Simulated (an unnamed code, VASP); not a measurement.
## N: VASP beside the unnamed code

```
N
1.0
     4.36711    0.00000    0.00000
    -2.18355    3.78202    0.00000
     0.00000    0.00000    7.86720
N
4
Direct
  0.33333 0.66667 0.31992
  0.33333 0.66667 0.18008
  0.66667 0.33333 0.81992
  0.66667 0.33333 0.68008
```

Change from the starting cell: strain along c alone, the other axes held, atoms relaxed: +6.0 %.

Alike in both runs: functional PBEsol; k mesh 6 × 6 × 4; occupations gaussian, width 0.02 eV; no spin polarisation.

The unnamed code relaxed the structure, and its values are those at the end. VASP's run is a single point on that final structure, the one shown.

|  | VASP | unnamed code |
| --- | --- | --- |
| version | VASP 6.6.1 | unnamed code |
| potentials or method | VASP PAW PBE potentials, release 64 (N) | scalar-relativistic, plane waves, PAW |
| plane-wave cutoff (eV) | 520 | 420 |
| valence electrons in the cell | 20 | 20 |

VASP gave:

- gap on the k mesh at the Fermi level (eV): 7.53
- least direct gap on the mesh (eV): 7.62
- pressure (GPa): 1.5
- rms of the force components (eV/Å): 1.079

Task: Which values does the unnamed code return?

Result: gap on the k mesh at the Fermi level (eV): 7.57; least direct gap on the mesh (eV): 7.66; pressure (GPa): 0.0; rms of the force components (eV/Å): 0.000.

VASP's potentials were made for PBE, not for PBEsol. The functional is the same, so the differences come from potentials, cutoffs and numerics. The unnamed code's warnings: stress scf threshold loose.

Noted on VASP's run: the standard files for N, O and F lose accuracy on very short bonds.

Run times:

- unnamed code: 7.1 s of wall time on 1 thread of an Arm Neoverse V1, started by `dft run input.yaml --threads 1 --pin off --max-ram 2560MiB --backend cpu --events-out ev --progress --plain --runs-dir out`.

Each time is that of a single run on a host shared with other jobs, which can slow it. The unnamed code's time covers its whole relaxation, of 4 steps. The unnamed code was a development build. These times show the scale of the cost.
